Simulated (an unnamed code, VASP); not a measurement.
## One calculation of Hf2TaN2, two programs

```
Hf Ta N
1.0
     3.76938    0.00000    0.00000
     0.00000    3.76938    0.00000
     0.00000    0.00000    5.14365
Hf Ta N
2 1 2
Direct
  0.00000 0.50000 0.50000
  0.50000 0.00000 0.50000
  0.00000 0.00000 0.00000
  0.50000 0.50000 0.24741
  0.50000 0.50000 0.75259
```

Change from the starting cell: species swapped into the CeMg2Si2 type (P4/mmm, No. 123).

Alike in both runs: functional PBE; k mesh 4 × 4 × 4; occupations gaussian, width 0.1 eV; no spin polarisation.

The unnamed code relaxed the structure, and its values are those at the end. VASP's run is a single point on that final structure, the one shown.

|  | VASP | unnamed code |
| --- | --- | --- |
| version | VASP 6.6.1 | unnamed code |
| potentials or method | VASP PAW PBE potentials, release 64 (Hf_pv, Ta_pv, N) | scalar-relativistic, plane waves, PAW |
| plane-wave cutoff (eV) | 520 | 420 |
| valence electrons in the cell | 41 | 75 |

The unnamed code gave:

* gap on the k mesh at the Fermi level (eV): none
* pressure (GPa): -0.1
* rms of the force components (eV/Å): 0.003

**Question.** What did VASP give for the same quantities?

**Answer.** gap on the k mesh at the Fermi level (eV): none; pressure (GPa): -1.3; rms of the force components (eV/Å): 0.036.

A gap of «none» marks a metal or a gap that the smearing closes. VASP's potentials hold 41 valence electrons a cell and the unnamed code's 75, so a difference there can come from the potentials and not from the codes.

The k mesh is coarse, so the values compare programs but aren't converged. Neither program's run includes spin-orbit coupling.

Time and hardware:

- unnamed code: 65 s of wall time on 1 thread of an Intel Xeon at 2.5 GHz (Skylake/Cascade Lake), started by `dft run input.yaml --threads 1 --pin off --max-ram 2560MiB --backend cpu --events-out ev --progress --plain --runs-dir out`.

Each run was timed once on a shared host, so it is rough. The unnamed code's time covers its whole relaxation, of 6 steps. The unnamed code was a development build. These times show the scale of the cost.
